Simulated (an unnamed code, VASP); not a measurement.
**Two plane-wave programs on SrC2**

```
Sr C
1.0
    -1.99569    1.99569    3.34238
     1.99569   -1.99569    3.34238
     1.99569    1.99569   -3.34238
Sr C
1 2
Direct
  0.00000 0.00000 0.00000
  0.40638 0.40638 0.00000
  0.59362 0.59362 0.00000
```

Alike in both runs: functional LDA; k mesh 10 × 10 × 10; occupations gaussian, width 0.02 eV; no spin polarisation.

The unnamed code relaxed the structure, and its values are those at the end. VASP's run is a single point on that final structure, the one shown.

|  | VASP | unnamed code |
| --- | --- | --- |
| version | VASP 6.6.1 | unnamed code |
| potentials or method | VASP PAW LDA potentials, release 64 (Sr_sv, C_h) | scalar-relativistic, plane waves, PAW |
| plane-wave cutoff (eV) | 1300 | 420 |
| valence electrons in the cell | 18 | 18 |

```csv
,VASP,unnamed code,unnamed code less VASP
gap on the k mesh at the Fermi level (eV),1.25,1.27,+0.016
least direct gap on the mesh (eV),2.15,2.16,+0.015
pressure (GPa),0.3,0.0,-0.33
rms of the force components (eV/Å),0.017,0.001,-0.0165
```

LDA's correlation is that of Perdew and Zunger in VASP and of Perdew and Wang (1992) in the unnamed code.

Cost of the runs:

|  | unnamed code | VASP |
| --- | --- | --- |
| wall time | 40 s | not given |
| run on | 1 thread | 1 core |
| processor | Arm Neoverse V2 | AMD EPYC 7R43 (Zen 3) |
| launch command | `dft run input.yaml --threads 1 --pin off --max-ram 2560MiB --backend cpu --events-out ev --progress --plain --runs-dir out` | `mpirun -np 1 vasp_std > vasp.out` |

Each time is that of a single run on a host shared with other jobs, which can slow it. The unnamed code's time covers its whole relaxation, of 9 steps. The unnamed code was a development build.
